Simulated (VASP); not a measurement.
A run of VASP 6.6.1 is set up as follows.

File INCAR:

```
PREC = Accurate ; ENCUT = 500
EDIFF = 1E-6 ; ISMEAR = 0
SIGMA = 0.15 ; LREAL = F
LASPH = T ; NELM = 120
ALGO = Normal ; ISIF = 2
LWAVE = F ; LCHARG = F
GGA = PS ; NBANDS = 24
GGA_COMPAT = F
```

File KPOINTS:

```
Automatic mesh
0
Gamma
  15 15 15
```

Contents of POSCAR:

```
TePt
1.0
    2.0065466023      1.1584802210      5.9334920726
   -2.0065466023      1.1584802210      5.9334920726
    0.0000000000     -2.3169604419      5.9334920726
Te Pt
2 2
Direct
    0.5984717212      0.5984717212      0.5984717212
    0.4015282788      0.4015282788      0.4015282788
    0.8698238680      0.8698238680      0.8698238680
    0.1301761320      0.1301761320      0.1301761320
```

Potentials or basis: VASP PAW PBE potentials, release 64 (Te, Pt).

Run with:

```bash
$ cat potpaw_PBE.64/Te/POTCAR potpaw_PBE.64/Pt/POTCAR > POTCAR
$ mpirun -np 1 vasp_std > vasp.out
```

Q: Predict the pressure.

A: 9.4 GPa.

Q: Predict the band gap on the k mesh.

A: Zero (bands 16 and 17 overlap by 2.97 eV).

Q: Predict the largest force.

A: 0.908 eV/Å.

Stress tensor (GPa, compression positive):
```
 7.74  0.00  0.00
 0.00  7.74  0.00
 0.00  0.00 12.82
```

Caveat: the stress differs along the axes, from 8 to 13 GPa; the PAW data sets were made with another functional, which shifts forces and pressure a little; spin-orbit coupling is left out, which moves the levels of the heavy elements.

The PBEsol single point behind this (4 atoms in its input) needed 29 min on one MPI rank of virtual AMD Turin. The host was shared with other jobs.
